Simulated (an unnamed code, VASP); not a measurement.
# SiO2: VASP beside the unnamed code

The input INCAR:

```
SYSTEM = SiO2
PREC = Accurate ; ENCUT = 520
EDIFF = 1E-6 ; ISMEAR = 0
SIGMA = 0.05 ; LREAL = .FALSE.
LASPH = .TRUE. ; NELM = 80
ALGO = Normal ; ISIF = 2
LWAVE = .FALSE. ; LCHARG = .TRUE.
LELF = .TRUE. ; LVHAR = .TRUE.
NBANDS = 25
```

KPOINTS

```
Automatic mesh
0
G
  6 6 8
  0 0 0
```

Contents of POSCAR:

```
SiO2
1.0
    4.2050000000      0.0000000000      0.0000000000
    0.0000000000      4.2050000000      0.0000000000
    0.0000000000      0.0000000000      2.9807000000
Si O
2 4
Direct
    0.5000000000      0.5000000000      0.5000000000
    0.0000000000      0.0000000000      0.0000000000
    0.6944252994      0.6944252994      0.0000000000
    0.1944252994      0.8055747006      0.5000000000
    0.3055747006      0.3055747006      0.0000000000
    0.8055747006      0.1944252994      0.5000000000
```

Input for the unnamed code:

```yaml
crystal:
  lattice:
    - [4.205, 0.0, 0.0]
    - [0.0, 4.205, 0.0]
    - [0.0, 0.0, 2.9807]
  atoms:
    - { symbol: Si, position: [0.5, 0.5, 0.5] }
    - { symbol: Si, position: [0.0, 0.0, 0.0] }
    - { symbol: O, position: [0.6944252994, 0.6944252994, 0.0] }
    - { symbol: O, position: [0.1944252994, 0.8055747006, 0.5] }
    - { symbol: O, position: [0.3055747006, 0.3055747006, 0.0] }
    - { symbol: O, position: [0.8055747006, 0.1944252994, 0.5] }
basis:
  ecutwfc: 520.0
kpoints:
  mp_grid: { grid: [6, 6, 8] }
hamiltonian:
  xc: lda
  pseudopotentials: { kind: paw, paw: { folder: soft_1 } }
scf:
  occupations: { method: gaussian, width: 0.05 }
output:
  forces: true
  stress: true
  eigenvalues: true
```

Alike in both runs: task single point; functional LDA; k mesh 6 × 6 × 8; occupations gaussian, width 0.05 eV; no spin polarisation.

|  | VASP | unnamed code |
| --- | --- | --- |
| version | VASP 6.6.1 | unnamed code |
| potentials or method | VASP PAW LDA potentials, release 64 (Si, O), cutoff 520 eV | scalar-relativistic, plane waves, PAW |
| valence electrons in the cell | 32 | 32 |

```csv
,VASP,unnamed code,unnamed code less VASP
gap on the k mesh at the Fermi level (eV),3.14,3.14,+0.001
least direct gap on the mesh (eV),3.14,3.14,+0.001
rms of the force components (eV/Å),0.103,0.105,+0.0025
```

LDA's correlation is that of Perdew and Zunger in VASP and of Perdew and Wang (1992) in the unnamed code. Atom by atom the forces differ by 0.002 eV/Å (rms over components).

How long it took:

|  | VASP | unnamed code |
| --- | --- | --- |
| wall time | not given | 5.2 s |
| run on | 1 core | 2 threads |
| processor | AMD EPYC 7R13 | Arm Neoverse N1 |
| launch command | `mpirun -np 1 vasp_std > vasp.out` | `dft run input.yaml --threads 2 --pin off --max-ram 4096MiB --backend cpu --events-out ev --progress --plain --runs-dir out` |

Each time is that of a single run on a shared host, so it is rough. A run may also have computed things that aren't shown. The unnamed code was a development build.
